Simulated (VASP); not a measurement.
Set up this calculation in VASP 6.6.1, as the native input.

```yaml
Task: single point
Functional: r2SCAN
Potentials_or_basis: VASP PAW PBE potentials, release 64 (C)
Cutoff: 520 eV
k_mesh: 14 × 14 × 14
Occupations: gaussian, width 0.05 eV
Spin: no spin polarisation
Dipole_correction: no
Further_INCAR_settings: ALGO = Normal; EDIFF = 1e-06; NBANDS = 11
```

C:

```xyz
2
Lattice="0.0668 2.1268 3.5618 1.2947 0.0000 3.5848 1.2279 2.1268 0.0230" Properties=species:S:1:pos:R:3 pbc="T T T"
C     1.2947    0.7091    3.5848
C     1.2947    3.5444    3.5848
```

This cell differs from its parent crystal: strain +0.0375 x Voigt [0, 0, 0, 0, 1, 0].

One way to write it, as run:

POSCAR

```
C
1.0
    0.0667830686      2.1267565393      3.5617636578
    1.2947042729      0.0000000000      3.5847871804
    1.2279212043      2.1267565393      0.0230235226
C
2
Direct
    0.1667039277      0.8332960723      0.1667039277
    0.8332960723      0.1667039277      0.8332960723
```

INCAR.step1

```
  ALGO = Normal
  EDIFF = 1E-4
  ENCUT = 520
  GGA = PE
  ISMEAR = 0
  LASPH = True
  LCHARG = False
  LREAL = False
  LWAVE = True
  NBANDS = 11
  NELM = 100
  PREC = Accurate
  SIGMA = 0.05
```

INCAR.step2

```
  ALGO = Normal
  EDIFF = 1E-6
  ENCUT = 520
  ISIF = 2
  ISMEAR = 0
  ISTART = 1
  LASPH = True
  LCHARG = False
  LMIXTAU = True
  LREAL = False
  LWAVE = False
  METAGGA = R2SCAN
  NBANDS = 11
  NELM = 100
  PREC = Accurate
  SIGMA = 0.05
```

KPOINTS

```
k-points
0
Gamma
  14 14 14
```

Potentials or basis: VASP PAW PBE potentials, release 64 (C).

Command:

```bash
$ cat potpaw_PBE.64/C/POTCAR > POTCAR
$ cp INCAR.step1 INCAR
$ mpirun -np 1 vasp_std > vasp.out
$ cp INCAR.step2 INCAR
$ mpirun -np 1 vasp_std > vasp.out
```

Results of the run:

```
Pressure : 0.6 GPa
```

Caveat: the cell differs from its parent crystal (strain +0.0375 x Voigt [0, 0, 0, 0, 1, 0]); the PAW data sets were made with another functional, which shifts forces and pressure a little.

Wall time 4.2 min on 1 thread of Intel(R) Xeon(R) 6975P-C (Granite Rapids) (shared host), peak memory 0.24 GiB.
